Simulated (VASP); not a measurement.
A run of VASP 6.6.1:

POSCAR

```
PIr2
1.0
    0.0000000000      2.7929574773      2.7929574773
    2.7929574773      0.0000000000      2.7929574773
    2.7929574773      2.7929574773      0.0000000000
P Ir
1 2
Direct
    0.0000000000      0.0000000000      0.0000000000
    0.2500000000      0.2500000000      0.2500000000
    0.7500000000      0.7500000000      0.7500000000
```

Contents of INCAR.step1:

```
SYSTEM = PIr2
PREC = Accurate ; ENCUT = 600
ISMEAR = 0 ; SIGMA = 0.1
LREAL = .False. ; LASPH = .True.
NELM = 100 ; GGA = PE
ALGO = Normal ; EDIFF = 1E-4
LWAVE = .True. ; LCHARG = .False.
```

The input INCAR.step2:

```
SYSTEM = PIr2
PREC = Accurate ; ENCUT = 600
EDIFF = 1E-6 ; ISMEAR = 0
SIGMA = 0.1 ; LREAL = .False.
LASPH = .True. ; NELM = 100
ALGO = Normal ; ISIF = 3
LWAVE = .False. ; LCHARG = .False.
METAGGA = R2SCAN ; LMIXTAU = .True.
IBRION = 2 ; NSW = 70
EDIFFG = -0.005 ; ISTART = 1
```

File KPOINTS:

```
Automatic mesh
0
Gamma
  14 14 14
  0 0 0
```

Potentials or basis: VASP PAW PBE potentials, release 64 (P, Ir).

The run is started by

```console
$ cat potpaw_PBE.64/P/POTCAR potpaw_PBE.64/Ir/POTCAR > POTCAR
$ cp INCAR.step1 INCAR
$ mpirun -np 1 vasp_std > vasp.out
$ cp INCAR.step2 INCAR
$ mpirun -np 1 vasp_std > vasp.out
```

Hardware: 1 thread of AMD EPYC 9R45 96-Core Processor (Zen 5), on a shared host.

Estimate the wall time of this run.

It took 6.9 min on 1 thread of AMD EPYC 9R45 96-Core Processor (Zen 5), with other jobs on the host, peak memory 0.23 GiB. Counts: k points 104, ion steps 3.
